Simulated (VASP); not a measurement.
# Nd4S (Im-3m) in VASP: a series of runs, part 2 of 2

VASP 6.6.1.

**3. Single point, PBE**

This run uses another cell than the first one, of 31.19 Å³/atom.

INCAR reads:

```
SYSTEM = Nd4S
  ALGO = Normal
  EDIFF = 1E-6
  ENCUT = 500
  GGA = PE
  GGA_COMPAT = .False.
  ISIF = 2
  ISMEAR = 0
  LASPH = .True.
  LCHARG = .False.
  LMAXMIX = 6
  LREAL = .False.
  LWAVE = .False.
  NBANDS = 33
  NELM = 200
  PREC = Accurate
  SIGMA = 0.1
```

KPOINTS reads:

```
k-points
0
Gamma
  4 4 4
  0 0 0
```

POSCAR reads:

```
Nd4S
1.0
   -3.3909227337      3.3909227337      3.3909227337
    3.3909227337     -3.3909227337      3.3909227337
    3.3909227337      3.3909227337     -3.3909227337
Nd S
4 1
Direct
    0.5000000000      0.5000000000      0.5000000000
    0.5000000000      0.0000000000      0.0000000000
    0.0000000000      0.0000000000      0.5000000000
    0.0000000000      0.5000000000      0.0000000000
    0.0000000000      0.0000000000      0.0000000000
```

Potentials or basis: VASP PAW PBE potentials, release 64 (Nd_3, S), 4f in core.

On the command line:

```console
> cat potpaw_PBE.64/Nd_3/POTCAR potpaw_PBE.64/S/POTCAR > POTCAR
> mpirun -np 1 vasp_std > vasp.out
```

OUTCAR:

```text
SYSTEM = Nd4S
   EDIFF = 1E-6
   ENCUT = 500
   GGA = PE
   ISIF = 2
   ISMEAR = 0
   LASPH = .True.
   LREAL = .False.
   NELM = 200
   PREC = Accurate

 ion  position               nearest neighbor table
   1  0.500  0.500  0.500-   5 2.94   5 2.94   4 3.39   2 3.39   2 3.39   4 3.39   3 3.39   3 3.39

   2  0.500  0.000  0.000-   5 2.94   5 2.94   4 3.39   1 3.39   1 3.39   3 3.39   3 3.39   4 3.39

   3  0.000  0.000  0.500-   5 2.94   5 2.94   4 3.39   1 3.39   2 3.39   4 3.39   2 3.39   1 3.39

   4  0.000  0.500  0.000-   5 2.94   5 2.94   3 3.39   1 3.39   2 3.39   3 3.39   1 3.39   2 3.39

   5  0.000  0.000  0.000-   1 2.94   2 2.94   3 2.94   4 2.94   3 2.94   4 2.94   2 2.94   1 2.94

  LATTYP: Found a body centered cubic cell.
 ALAT       =     6.7818454674

  Lattice vectors:

 A1 = (  -3.3909227337,   3.3909227337,   3.3909227337)
 A2 = (   3.3909227337,  -3.3909227337,   3.3909227337)
 A3 = (   3.3909227337,   3.3909227337,  -3.3909227337)

Analysis of symmetry for initial positions (statically):
=====================================================================
 Subroutine PRICEL returns:
 Original cell was already a primitive cell.

 Routine SETGRP: Setting up the symmetry group for a
 body centered cubic supercell.

 Subroutine GETGRP returns: Found 48 space group operations
 (whereof 48 operations were pure point group operations)
 out of a pool of 48 trial point group operations.

The static configuration has the point symmetry O_h .

Analysis of symmetry for dynamics (positions and initial velocities):
=====================================================================
 Subroutine PRICEL returns:
 Original cell was already a primitive cell.

 Routine SETGRP: Setting up the symmetry group for a
 body centered cubic supercell.

 Subroutine GETGRP returns: Found 48 space group operations
 (whereof 48 operations were pure point group operations)
 out of a pool of 48 trial point group operations.

The dynamic configuration has the point symmetry O_h .

 Subroutine INISYM returns: Found 48 space group operations
 (whereof 48 operations are pure point group operations),
 and found     1 'primitive' translations

----------------------------------------------------------------------------------------

                                     Primitive cell

  volume of cell :     155.9602

  direct lattice vectors                    reciprocal lattice vectors
    -3.390922734  3.390922734  3.390922734     0.000000000  0.147452490  0.147452490
     3.390922734 -3.390922734  3.390922734     0.147452490  0.000000000  0.147452490
     3.390922734  3.390922734 -3.390922734     0.147452490  0.147452490  0.000000000

  length of vectors
     5.873250459  5.873250459  5.873250459     0.208529311  0.208529311  0.208529311

  position of ions in fractional coordinates (direct lattice)
     0.500000000  0.500000000  0.500000000
     0.500000000  0.000000000  0.000000000
     0.000000000  0.000000000  0.500000000
     0.000000000  0.500000000  0.000000000
     0.000000000  0.000000000  0.000000000

  ion indices of the primitive-cell ions
   primitive index   ion index
                 1           1
                 2           2
                 3           3
                 4           4
[... 27 lines left out ...]

 Following reciprocal coordinates:
            Coordinates               Weight
  0.000000  0.000000  0.000000      1.000000
  0.250000  0.000000  0.000000     12.000000
  0.500000  0.000000  0.000000      6.000000
  0.250000  0.250000  0.000000     24.000000
  0.250000  0.250000  0.250000      2.000000
 -0.250000  0.250000  0.250000      6.000000
  0.500000  0.500000  0.250000     12.000000
  0.500000  0.500000  0.500000      1.000000
   k-points           NKPTS =      8   k-points in BZ     NKDIM =      8   number of bands    NBANDS=     33
   number of dos      NEDOS =    301   number of ions     NIONS =      5
   total plane-waves  NPLWV = 110592
   dimension x,y,z NGX =    48 NGY =   48 NGZ =   48
   dimension x,y,z NGXF=    96 NGYF=   96 NGZF=   96
   ions per type =               4   1
   NGX,Y,Z   is equivalent  to a cutoff of  13.59, 13.59, 13.59 a.u.
   NGXF,Y,Z  is equivalent  to a cutoff of  27.17, 27.17, 27.17 a.u.
 SYSTEM =  Nd4S
   PREC   = accura    normal or accurate (medium, high low for compatibility)
   ISTART =      0    job   : 0-new  1-cont  2-samecut
   ICHARG =      2    charge: 1-file 2-atom 10-const
   ISPIN  =      1    spin polarized calculation?
   LNONCOLLINEAR =      F non collinear calculations
   LSORBIT =      F    spin-orbit coupling
   LASPH  =      T    aspherical Exc in radial PAW
   ENCUT  =  500.0 eV  36.75 Ry    6.06 a.u.  10.71 10.71 10.71*2*pi/ulx,y,z
   NELM   =    200;   NELMIN=  2; NELMDL= -5     # of ELM steps
   EDIFF  = 0.1E-05   stopping-criterion for ELM
   LREAL  =      F    real-space projection
   EDIFFG = 0.1E-04   stopping-criterion for IOM
   NSW    =      0    number of steps for IOM
   IBRION =     -1    ionic relax: 0-MD 1-quasi-New 2-CG
   NFREE  =      0    steps in history (QN), initial steepest desc. (CG)
   ISIF   =      2    stress and relaxation
   ISYM   =      2    0-nonsym 1-usesym 2-fastsym
   POTIM  = 0.5000    time-step for ionic-motion
   TEBEG  =    0.0;   TEEND  =   0.0 temperature during run
   PSTRESS=    0.0 pullay stress
   NELECT =      50.0000    total number of electrons
   NUPDOWN=      -1.0000    fix difference up-down
   EMIN   =  10.00;   EMAX   =-10.00  energy-range for DOS
   EFERMI =   0.00;   METHOD = LEGACY
   ISMEAR =     0;   SIGMA  =   0.10  broadening in eV -4-tet -1-fermi 0-gaus
   EFERMI_NEDOS =   21; number of points for ismear=-14 and -15
   IALGO  =     38    algorithm
   IMIX   =      4    mixing-type and parameters
     AMIX     =   0.40;   BMIX     =  1.00
     AMIX_MAG =   1.60;   BMIX_MAG =  1.00
  volume/ion in A,a.u.               =      31.19       210.49
  Fermi-wavevector in a.u.,A,eV,Ry     =   1.120453  2.117349 17.080954  1.255415
  Thomas-Fermi vector in A             =   2.257099
   LORBIT       =      0    0 simple, 1 ext, 2 COOP (PROOUT), +10 PAW based schemes
   GGA     = PE    functional components
   LHFCALC =     F    Hartree Fock is set to
   AEXX    =    0.0000 exact exchange contribution
   IVDW    =     0    specifies the selected vdW correction
   LEPSILON=     F    determine dielectric tensor
   LRPA    =     F    only Hartree local field effects (RPA)
 non-spin polarized calculation
 Gauss-broadening in eV      SIGMA  =   0.10
  energy-cutoff  :      500.00
  volume of cell :      155.96
 maximum number of plane-waves:      4012
 NGX is ok and might be reduce to    48
   NGX = 21   NGY = 21   NGZ = 21

 number of electron      50.0000000 magnetization

 Free energy of the ion-electron system (eV)
  ---------------------------------------------------
  ext. energy  EPLUGINS =         0.00000000
  ---------------------------------------------------
  free energy    TOTEN  =       -24.78291985 eV

  energy without entropy =      -24.74457721  energy(sigma->0) =      -24.76374853

 E-fermi :   3.9416     XC(G=0):  -9.7122

 val. band max:        3.8209800308   @ k =   0.2500   0.0000   0.0000
 cond. band min:       3.9661111815   @ k =   0.5000   0.0000   0.0000
 fundamental gap:      0.1451311506
 Fermi energy:         3.9416317326

 k-point     1 :       0.0000    0.0000    0.0000
  band No.  band energies     occupation
      1     -34.2197      2.00000
      2     -34.0107      2.00000
      3     -34.0107      2.00000
      4     -34.0107      2.00000
      5     -15.8937      2.00000
      6     -15.8937      2.00000
[... 277 lines left out ...]
     32       6.5563      0.00000
     33       6.5563      0.00000

------------------------ aborting loop because EDIFF is reached ----------------------------------------

  FORCE on cell =-STRESS in cart. coord.  units (eV):
  Direction    XX          YY          ZZ          XY          YZ          ZX
  --------------------------------------------------------------------------------------
  -------------------------------------------------------------------------------------
  Total        0.4153654      0.4153654      0.4153654      0.0000000      0.0000000      0.0000000
  in kB        4.2670451      4.2670451      4.2670451      0.0000000      0.0000000      0.0000000
  external PRESSURE =       4.2670451 kB  Pullay stress =       0.0000000 kB

 VOLUME and BASIS-vectors are now :
 -----------------------------------------------------------------------------
  energy-cutoff  :      500.00
  volume of cell :      155.96
      direct lattice vectors                 reciprocal lattice vectors
    -3.390922734  3.390922734  3.390922734     0.000000000  0.147452490  0.147452490
     3.390922734 -3.390922734  3.390922734     0.147452490  0.000000000  0.147452490
     3.390922734  3.390922734 -3.390922734     0.147452490  0.147452490  0.000000000

 POSITION                                       TOTAL-FORCE (eV/Angst)
 -----------------------------------------------------------------------------------
      1.69546      1.69546      1.69546        -0.000000      0.000000      0.000000
     -1.69546      1.69546      1.69546        -0.000000     -0.000000     -0.000000
      1.69546      1.69546     -1.69546         0.000000      0.000000     -0.000000
      1.69546     -1.69546      1.69546        -0.000000      0.000000     -0.000000
      0.00000      0.00000      0.00000         0.000000     -0.000000      0.000000
 -----------------------------------------------------------------------------------
    total drift:                                0.000000      0.000000     -0.000000

  FREE ENERGIE OF THE ION-ELECTRON SYSTEM (eV)
  ---------------------------------------------------
  free  energy   TOTEN  =       -24.7829198498 eV

  energy  without entropy=      -24.7445772124  energy(sigma->0) =      -24.76374853
```

stdout:

```text
POSCAR found type information on POSCAR NdS
 POSCAR found :  2 types and       5 ions
 scaLAPACK will be used
 LDA part: xc-table for (Slater+PW92), standard interpolation
 POSCAR, INCAR and KPOINTS ok, starting setup
 FFT: planning ... GRIDC
 FFT: planning ... GRID_SOFT
 FFT: planning ... GRID
 WAVECAR not read
 entering main loop
```

Wall time 33 s (1 thread of Intel Xeon 6975P-C (Granite Rapids), shared host); peak memory 0.32 GiB.

What came out:

```yaml
Free_energy: -24.7829 eV
Pressure: 0.4 GPa
Band_gap_on_the_k_mesh: zero (bands 25 and 26 overlap by 0.83 eV)
```

Levels at points of the mesh, in eV from the Fermi level:
```
           k point  band 23  band 24  band 25  band 26  band 27  band 28
(0.00, 0.00, 0.00)    -2.24    -1.12    -1.12    -0.21    -0.21    -0.21
(0.50, 0.00, 0.00)    -0.68    -0.37     0.02     0.15     0.98     1.08
(0.50, 0.50, 0.50)    -1.01    -0.31    -0.31    -0.31     0.87     0.87
```

Caveat: spin-orbit coupling is left out, which moves the levels of the heavy elements; the 4f electrons are frozen in the core, so they carry no moment and show no levels; the run has no spin polarisation. Spin polarisation is off, so any magnetic state and its effect on volume and gap are missing.

**4. Relaxation of cell and atoms, PBE**

INCAR reads:

```
PREC = Accurate ; ENCUT = 500
EDIFF = 1E-7 ; ISMEAR = 0
SIGMA = 0.1 ; LREAL = F
LASPH = T ; NELM = 200
ALGO = Normal ; ISIF = 3
LWAVE = F ; LCHARG = F
GGA = PE ; IBRION = 2
NSW = 90 ; EDIFFG = -0.04
GGA_COMPAT = F ; NELMIN = 4
LMAXMIX = 6
```

KPOINTS reads:

```
regular mesh
0
Gamma
  4 4 4
```

POSCAR, as its differences from that of step 3:

```diff
@@ -2,5 +2,5 @@
 1.0
-   -3.3909227337      3.3909227337      3.3909227337
-    3.3909227337     -3.3909227337      3.3909227337
-    3.3909227337      3.3909227337     -3.3909227337
+   -3.2054790200      3.2054790200      3.2054790200
+    3.2054790200     -3.2054790200      3.2054790200
+    3.2054790200      3.2054790200     -3.2054790200
 Nd S
```

Potentials or basis: VASP PAW PBE potentials, release 64 (Nd_3, S), 4f in core.

On the command line:

```console
> cat potpaw_PBE.64/Nd_3/POTCAR potpaw_PBE.64/S/POTCAR > POTCAR
> mpirun -np 1 vasp_std > vasp.out
```

OUTCAR:

```text
PREC = Accurate
   ENCUT = 500
   EDIFF = 1E-7
   ISMEAR = 0
   LREAL = F
   LASPH = T
   NELM = 200
   ISIF = 3
   GGA = PE
   IBRION = 2
   NSW = 90
   EDIFFG = -0.04
   NELMIN = 4

 ion  position               nearest neighbor table
   1  0.500  0.500  0.500-   5 2.78   5 2.78   4 3.21   2 3.21   2 3.21   4 3.21   3 3.21   3 3.21

   2  0.500  0.000  0.000-   5 2.78   5 2.78   4 3.21   1 3.21   1 3.21   3 3.21   3 3.21   4 3.21

   3  0.000  0.000  0.500-   5 2.78   5 2.78   4 3.21   1 3.21   2 3.21   4 3.21   2 3.21   1 3.21

   4  0.000  0.500  0.000-   5 2.78   5 2.78   3 3.21   1 3.21   2 3.21   3 3.21   1 3.21   2 3.21

   5  0.000  0.000  0.000-   1 2.78   2 2.78   3 2.78   4 2.78   3 2.78   4 2.78   2 2.78   1 2.78

  LATTYP: Found a body centered cubic cell.
 ALAT       =     6.4109580400

  Lattice vectors:
[... 160 lines left out ...]

 number of electron      50.0000000 magnetization

 Free energy of the ion-electron system (eV)
  ---------------------------------------------------
  ext. energy  EPLUGINS =         0.00000000
  ---------------------------------------------------
  free energy    TOTEN  =       -23.98727289 eV

  energy without entropy =      -23.94778735  energy(sigma->0) =      -23.96753012

 E-fermi :   5.0042     XC(G=0): -10.4442

 val. band max:        4.9915783145   @ k =   0.5000   0.0000   0.0000
 cond. band min:       5.0454112391   @ k =   0.5000   0.5000   0.2500
 fundamental gap:      0.0538329246
 Fermi energy:         5.0042138228
[... 610 lines left out ...]
--------------------------------------- Ionic step        3  -------------------------------------------

 number of electron      49.9999998 magnetization

 Free energy of the ion-electron system (eV)
  ---------------------------------------------------
  ext. energy  EPLUGINS =         0.00000000
  ---------------------------------------------------
  free energy    TOTEN  =       -24.78190066 eV

  energy without entropy =      -24.74359275  energy(sigma->0) =      -24.76274670

 E-fermi :   3.8931     XC(G=0):  -9.6781

 val. band max:        3.7763102600   @ k =   0.5000   0.5000   0.2500
 cond. band min:       3.9192534725   @ k =   0.5000   0.0000   0.0000
 fundamental gap:      0.1429432125
 Fermi energy:         3.8930551909
[... 294 lines left out ...]
  FREE ENERGIE OF THE ION-ELECTRON SYSTEM (eV)
  ---------------------------------------------------
  free  energy   TOTEN  =       -24.7819006559 eV

  energy  without entropy=      -24.7435927478  energy(sigma->0) =      -24.76274670

 reached required accuracy - stopping structural energy minimisation
```

CONTCAR:

```text
Nd4S
   1.00000000000000
    -3.4001496481756797    3.4001496481756797    3.4001496481756797
     3.4001496481756797   -3.4001496481756797    3.4001496481756797
     3.4001496481756797    3.4001496481756797   -3.4001496481756797
  Nd              S
     4     1
Direct
     0.5000000000000000    0.5000000000000000    0.5000000000000000
     0.5000000000000000    0.0000000000000000    0.0000000000000000
     0.0000000000000000    0.0000000000000000    0.5000000000000000
     0.0000000000000000    0.5000000000000000    0.0000000000000000
     0.0000000000000000    0.0000000000000000    0.0000000000000000

  0.00000000E+00  0.00000000E+00  0.00000000E+00
  0.00000000E+00  0.00000000E+00  0.00000000E+00
  0.00000000E+00  0.00000000E+00  0.00000000E+00
  0.00000000E+00  0.00000000E+00  0.00000000E+00
  0.00000000E+00  0.00000000E+00  0.00000000E+00
```

Run time: 75 s. Hardware: 1 thread of Intel Xeon 6975P-C (Granite Rapids), shared host; peak memory 0.25 GiB.

Results:

- Free energy: -24.7819 eV
- Relaxed volume: 31.45 Å³/atom
- Relaxed cell: a = 5.889 Å, b = 5.889 Å, c = 5.889 Å, α = 109.47°, β = 109.47°, γ = 109.47°
- Space group after relaxing (to 0.1 Å): Im-3m (No. 229)
- Energy gained by relaxing: 158.9 meV/atom
- Ionic steps: 3
- Pressure after relaxing: 0.0 GPa
- Band gap on the k mesh: zero (bands 25 and 26 overlap by 0.83 eV)

The path:
```tsv
step	energy change (eV)	largest force (eV/Å)	pressure (GPa)	volume (Å³)
1	0.0000	0.0000	11.56	131.75
2	-0.6432	0.0000	-3.21	171.41
3	-0.7946	0.0000	0.05	157.24
```

Final structure:
```yaml
crystal:
  lattice:
    - [-3.40015, 3.40015, 3.40015]
    - [3.40015, -3.40015, 3.40015]
    - [3.40015, 3.40015, -3.40015]
  atoms:
    - { symbol: Nd, position: [0.50000, 0.50000, 0.50000] }
    - { symbol: Nd, position: [0.50000, 0.00000, 0.00000] }
    - { symbol: Nd, position: [0.00000, 0.00000, 0.50000] }
    - { symbol: Nd, position: [0.00000, 0.50000, 0.00000] }
    - { symbol: S, position: [0.00000, 0.00000, 0.00000] }
```

Caveat: the volume moved by over 15 % at a fixed basis, so the end points are rough; spin-orbit coupling is left out, which moves the levels of the heavy elements; the 4f electrons are frozen in the core, so they carry no moment and show no levels; the run has no spin polarisation. Spin polarisation is off, so any magnetic state and its effect on volume and gap are missing.

**5. Single point, PBE**

This run uses another cell than the first one, of 31.37 Å³/atom.

INCAR reads:

```
PREC     = Accurate       # precision mode
ENCUT    = 500            # plane-wave cutoff, eV
EDIFF    = 1E-6           # SCF threshold, eV
ISMEAR   = 0              # smearing method
SIGMA    = 0.1            # smearing width, eV
LREAL    = F              # projectors in reciprocal space
LASPH    = T              # aspherical terms in the spheres
NELM     = 200            # most SCF steps
ALGO     = Normal         # electronic algorithm
ISIF     = 2              # what is computed and relaxed
LWAVE    = F              # write WAVECAR
LCHARG   = F              # write CHGCAR
GGA      = PE             # functional
NBANDS   = 33             # bands
GGA_COMPAT= F            
LMAXMIX  = 6              # l up to which the mixer works
```

KPOINTS reads:

```
regular mesh
0
Gamma
  8 8 8
```

POSCAR, as its differences from that of step 4:

```diff
@@ -2,5 +2,5 @@
 1.0
-   -3.2054790200      3.2054790200      3.2054790200
-    3.2054790200     -3.2054790200      3.2054790200
-    3.2054790200      3.2054790200     -3.2054790200
+   -3.3974105339      3.3974105339      3.3974105339
+    3.3974105339     -3.3974105339      3.3974105339
+    3.3974105339      3.3974105339     -3.3974105339
 Nd S
```

On the command line:

```console
> cat potpaw_PBE.64/Nd_3/POTCAR potpaw_PBE.64/S/POTCAR > POTCAR
> mpirun -np 1 vasp_std > vasp.out
```

It took 1.7 min on 1 thread of Intel Xeon 6975P-C (Granite Rapids), shared host; peak memory 0.37 GiB.

Results (log left out):

* Free energy: -24.8094 eV
* Pressure: 0.0 GPa
* Band gap on the k mesh: zero (bands 25 and 26 overlap by 0.83 eV)

Levels at points of the mesh, in eV from the Fermi level:
| k point | band 22 | band 23 | band 24 | band 25 | band 26 | band 27 | band 28 | band 29 |
| --- | --- | --- | --- | --- | --- | --- | --- | --- |
| (0.00, 0.00, 0.00) | -2.22 | -2.22 | -1.11 | -1.11 | -0.22 | -0.22 | -0.22 | 2.36 |
| (0.50, 0.00, 0.00) | -1.24 | -0.68 | -0.36 | 0.03 | 0.15 | 0.97 | 1.07 | 1.52 |
| (0.50, 0.50, 0.50) | -1.00 | -1.00 | -0.30 | -0.30 | -0.30 | 0.87 | 0.87 | 1.19 |

Caveat: spin-orbit coupling is left out, which moves the levels of the heavy elements; the 4f electrons are frozen in the core, so they carry no moment and show no levels; the run has no spin polarisation. With open d or f shells a metallic result of PBE can be an artefact of self-interaction; +U or a hybrid may open a gap.

**6. The runs side by side**

| task | cell | k mesh | gap on the mesh (eV) | pressure (GPa) |
| --- | --- | --- | --- | --- |
| single point | a = 5.552 Å, angles 109.5°, 5 atoms | 4 × 4 × 4 | none | 11.6 |
| single point | a = 5.873 Å, angles 109.5°, 5 atoms | 4 × 4 × 4 | none | 0.4 |
| relaxation of cell and atoms | relaxed from a = 5.552 Å, angles 109.5°, 5 atoms | 4 × 4 × 4 | none | 0.0 |
| single point | a = 5.884 Å, angles 109.5°, 5 atoms | 8 × 8 × 8 | none | 0.0 |

Alike in all rows: level PBE; potentials or basis VASP PAW PBE potentials, release 64 (Nd_3, S), 4f in core; no spin polarisation; cutoff (eV) 500; smearing gaussian 0.1 eV.

Caveats: spin-orbit coupling is left out, which moves the levels of the heavy elements; the 4f electrons are frozen in the core, so they carry no moment and show no levels; the run has no spin polarisation; the cell stands under pressure (at least some runs); the volume moved by over 15 % at a fixed basis, so the end points are rough (at least some runs).

Total energies depend on the potentials used, so only differences within one code and one set of settings carry meaning.

The gap in the log of VASP goes by the Fermi energy; the results here count the filled bands.